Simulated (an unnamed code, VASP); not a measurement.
**Two plane-wave programs on Co**

```xyz
2
Lattice="2.5074 0.0000 0.0000 -1.2537 2.1715 0.0000 0.0000 0.0000 4.0699" Properties=species:S:1:pos:R:3 pbc="T T T"
Co    0.0000    1.4476    1.0175
Co    1.2537    0.7238    3.0524
```

Alike in both runs: task single point; functional LDA; k mesh 9 × 9 × 4; occupations gaussian, width 0.1 eV; collinear spin.

```csv
,VASP,unnamed code
version,VASP 6.6.1,unnamed code
potentials or method,"VASP PAW LDA potentials, release 64 (Co_sv)","scalar-relativistic, plane waves, PAW"
plane-wave cutoff (eV),690,420
valence electrons in the cell,34,34
```

VASP gave:

| Property | Result |
| --- | --- |
| gap on the k mesh at the Fermi level (eV) | none |
| pressure (GPa) | -23.8 |
| traceless stress, the component that is largest in VASP (GPa) | -0.79 |
| net moment per atom (μB) | 1.52 |
| size of the moment on the site where the two differ most (μB) | 1.55 |

Task: Estimate the unnamed code's values.

Result: gap on the k mesh at the Fermi level (eV): none; pressure (GPa): -22.4; traceless stress, the component that is largest in VASP (GPa): -0.23; net moment per atom (μB): 1.55; size of the moment on the site where the two differ most (μB): 1.60.

LDA's correlation is that of Perdew and Zunger in VASP and of Perdew and Wang (1992) in the unnamed code. Site moments also hang on the region over which each program counts them. A gap of «none» marks a metal or a gap that the smearing closes.

The k mesh is coarse, so the values compare programs but aren't converged.

Run times:

- unnamed code: 2.4 s of wall time on 2 threads of an Arm Neoverse V1, started by `dft run input.yaml --threads 2 --pin off --max-ram 5120MiB --backend cpu --events-out ev --progress --plain --runs-dir out`.

Each run was timed once on a host shared with other jobs, which can slow it. A run may also have computed things that aren't shown. The unnamed code was a development build. These times show the scale of the cost.
